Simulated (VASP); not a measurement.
GaGe: single point with HSE06

The system is GaGe.

```
Ge Ga
1.0
     0.00000    2.95468    2.95468
     2.95468    0.00000    2.95468
     2.95468    2.95468    0.00000
Ge Ga
1 1
Direct
  0.00000 0.00000 0.00000
  0.25000 0.25000 0.25000
```

```yaml
Program: VASP 6.6.1
Task: single point
Functional: HSE06
Potentials_or_basis: VASP PAW PBE potentials, release 64 (Ge_d, Ga_d)
Cutoff: 520 eV
k_mesh: 6 × 6 × 6
Occupations: fermi-dirac, width 0.05 eV
Spin: no spin polarisation
```

| Property | Result |
| --- | --- |
| Pressure | -3.7 GPa |
| Band gap on the k mesh | zero (an odd number of electrons rules out a gap without spin polarisation) |

Levels at points of the mesh, in eV from the Fermi level:
```
           k point  band 10  band 11  band 12  band 13  band 14  band 15  band 16  band 17
(0.00, 0.00, 0.00)   -16.93   -11.35     1.91     1.91     1.91     2.29     4.94     4.94
(0.50, 0.00, 0.00)   -16.93    -9.30    -5.72     0.52     0.52     2.40     5.91     5.91
(0.50, 0.50, 0.00)   -16.93    -8.19    -6.22    -1.26    -1.26     2.78     2.88    11.72
```

Wall time 67 min on 2 MPI ranks on Intel(R) Xeon(R) Platinum 8259CL CPU @ 2.50GHz (Skylake/Cascade Lake), with other jobs on the host, peak memory 0.3 GiB a rank.

Caveat: the cell stands under tension; the PAW data sets were made with another functional, which shifts forces and pressure a little; an odd number of electrons without spin polarisation forces a metal; a magnetic or distorted state may lie lower.
